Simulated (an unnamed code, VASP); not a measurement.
## Two plane-wave programs on Sn2TeO3

```
Sn Te O
1.0
     4.23163    0.00000    0.00000
    -2.11582    3.66470    0.00000
     0.00000    0.00000    9.74829
Sn Te O
2 1 3
Direct
  0.00000 0.00000 0.69417
  0.00000 0.00000 0.30583
  0.00000 0.00000 0.00000
  0.33333 0.66667 0.50000
  0.66667 0.33333 0.50000
  0.00000 0.00000 0.50000
```

Alike in both runs: functional PBE; k mesh 3 × 3 × 2; occupations gaussian, width 0.15 eV; no spin polarisation.

The unnamed code relaxed the structure, and its values are those at the end. VASP's run is a single point on that final structure, the one shown.

|  | VASP | unnamed code |
| --- | --- | --- |
| version | VASP 6.6.1 | unnamed code |
| potentials or method | VASP PAW PBE potentials, release 64 (Sn_d, Te, O) | scalar-relativistic, plane waves, PAW |
| plane-wave cutoff (eV) | 600 | 420 |
| valence electrons in the cell | 52 | 62 |

The unnamed code gave:

```
gap on the k mesh at the Fermi level (eV) : none
pressure (GPa)                            : 0.5
rms of the force components (eV/Å)        : 0.003
```

Problem. Estimate VASP's values.

Solution. gap on the k mesh at the Fermi level (eV): none; pressure (GPa): 0.4; rms of the force components (eV/Å): 0.019.

A gap of «none» marks a metal or a gap that the smearing closes. The functional is the same, so the differences come from potentials, cutoffs and numerics. VASP's potentials hold 52 valence electrons a cell and the unnamed code's 62, so a difference there can come from the potentials and not from the codes.

The k mesh is coarse, so the values compare programs but aren't converged. Neither program's run includes spin-orbit coupling.

Time and hardware:

|  | unnamed code | VASP |
| --- | --- | --- |
| wall time | 20 s | not given |
| run on | 1 thread | 1 core |
| processor | Arm Neoverse V1 | Intel Xeon Platinum 8259CL (Skylake/Cascade Lake) |
| launch command | `dft run input.yaml --threads 1 --pin off --max-ram 2560MiB --backend cpu --events-out ev --progress --plain --runs-dir out` | `mpirun -np 1 vasp_std > vasp.out` |

Each time is that of a single run on a shared host, so it is rough. The unnamed code's time covers its whole relaxation, of 7 steps. The unnamed code was a development build. These times show the scale of the cost.
